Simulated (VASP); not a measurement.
# Si5PdW2: relaxation of cell and atoms with PBE

Si5PdW2:

```
CELL_PARAMETERS angstrom
3.25864 0.01919 -0.00804
0.01919 3.25053 0.03647
-0.02648 0.12014 10.61765
ATOMIC_POSITIONS crystal
Si 0.45367 0.48060 0.86937
Si 0.00094 0.02621 0.74116
Si 0.51918 0.48023 0.12457
Si 0.99589 0.02131 0.25539
Si 0.04922 0.01189 0.52491
Pd 0.98945 0.98540 0.99301
W 0.54196 0.51826 0.64338
W 0.44968 0.47610 0.34820
```

```yaml
Program: VASP 6.6.1
Task: relaxation of cell and atoms
Functional: PBE
Potentials_or_basis: VASP PAW PBE potentials, release 64 (Si, Pd, W_sv)
Cutoff: 500 eV
k_mesh: 6 × 6 × 2
Occupations: gaussian, width 0.2 eV
Spin: no spin polarisation
Dipole_correction: no
Second_try: timeout
Further_INCAR_settings: ALGO = Normal; EDIFF = 1e-07; IBRION = 2; EDIFFG = -0.025; NSW = 80; ISIF = 3
```

| Item | Value |
| --- | --- |
| Relaxed volume | 14.09 Å³/atom |
| Relaxed cell | a = 3.250 Å, b = 3.251 Å, c = 10.674 Å, α = 89.94°, β = 89.83°, γ = 90.00° |
| Space group after relaxing (to 0.1 Å) | P4/mmm (No. 123) |
| Energy gained by relaxing | 150.8 meV/atom |
| Ionic steps | 42 |
| Pressure after relaxing | 0.0 GPa |
| Largest force after relaxing | 0.023 eV/Å |
| Band gap on the k mesh | zero (bands 29 and 30 overlap by 1.09 eV) |

Forces in eV/Å, atoms in the order of the input:
```
Si   0.003 -0.006 -0.021
Si  -0.012 -0.012  0.005
Si   0.010  0.007  0.020
Si  -0.001  0.008  0.005
Si   0.004  0.002  0.000
Pd   0.009  0.005 -0.006
W   -0.008  0.001 -0.003
W   -0.005 -0.005  0.000
```

Stress tensor (GPa, compression positive):
```
 0.01  0.00 -0.08
 0.00 -0.03 -0.01
-0.08 -0.01 -0.08
```

The path:
```csv
step,energy change (eV),largest force (eV/Å),pressure (GPa),volume (Å³)
1,0.0000,3.4989,7.86,112.45
3,-0.8301,1.2201,-6.60,118.54
5,-1.0301,0.5852,0.70,113.28
7,-1.1079,0.4251,0.67,113.08
9,-1.1488,0.3243,-2.37,114.48
11,-1.1789,0.2649,0.48,112.57
13,-1.1931,0.1389,0.15,112.74
15,-1.1983,0.1023,-0.70,113.16
17,-1.2000,0.0756,0.09,112.69
19,-1.2015,0.0665,0.10,112.73
21,-1.2025,0.0599,-0.46,113.05
23,-1.2033,0.0682,-0.15,112.87
25,-1.2033,0.0711,-0.05,112.80
27,-1.2041,0.0431,0.16,112.69
29,-1.2041,0.0441,0.24,112.64
31,-1.2047,0.0428,-0.19,112.87
33,-1.2053,0.0431,-0.01,112.74
35,-1.2056,0.0411,0.06,112.69
37,-1.2058,0.0707,0.32,112.57
39,-1.2062,0.0404,0.04,112.72
41,-1.2064,0.0251,-0.10,112.80
42,-1.2066,0.0232,-0.03,112.76
```

Final structure:
```
CELL_PARAMETERS angstrom
3.24971 -0.00089 0.00443
0.00063 3.25058 0.00203
0.01796 0.00399 10.67426
ATOMIC_POSITIONS crystal
Si 0.50088 0.50140 0.87836
Si 0.00247 0.00179 0.74987
Si 0.49825 0.49848 0.12167
Si 0.99827 0.99844 0.25004
Si 0.00012 0.00000 0.49997
Pd 0.99921 0.99963 0.00008
W 0.50349 0.50189 0.64135
W 0.49732 0.49836 0.35866
```

Levels at points of the mesh, in eV from the Fermi level:
```csv
k point,band 25,band 26,band 27,band 28,band 29,band 30,band 31,band 32,band 33,band 34
"(0.00, 0.00, 0.00)",-1.15,-1.15,-0.18,-0.17,0.66,0.68,0.96,2.07,2.36,2.37
"(0.50, 0.00, 0.00)",-2.57,-2.06,-1.78,-0.80,0.10,1.55,2.00,2.60,2.77,3.20
"(0.00, 0.50, 0.00)",-2.58,-2.06,-1.78,-0.79,0.10,1.55,2.00,2.59,2.77,3.21
"(0.50, 0.50, 0.00)",-2.90,-2.29,-2.29,-0.98,-0.34,0.90,0.92,0.99,1.09,1.89
"(0.00, 0.00, 0.50)",-1.80,-1.79,0.57,0.58,0.68,0.96,0.97,1.47,1.47,2.12
"(0.50, 0.00, 0.50)",-2.65,-2.21,-2.11,-0.85,0.20,1.27,2.64,2.66,2.81,3.45
"(0.00, 0.50, 0.50)",-2.65,-2.21,-2.11,-0.84,0.20,1.27,2.64,2.66,2.81,3.45
"(0.50, 0.50, 0.50)",-2.43,-2.43,-1.86,-1.61,-0.39,0.21,1.03,1.03,1.75,1.75
```

Wall time 17 min on 8 MPI ranks on AMD EPYC 7R43 64-Core Processor (Zen 3), on a shared host, peak memory 0.33 GiB a rank.

Caveat: spin-orbit coupling is left out, which moves the levels of the heavy elements.
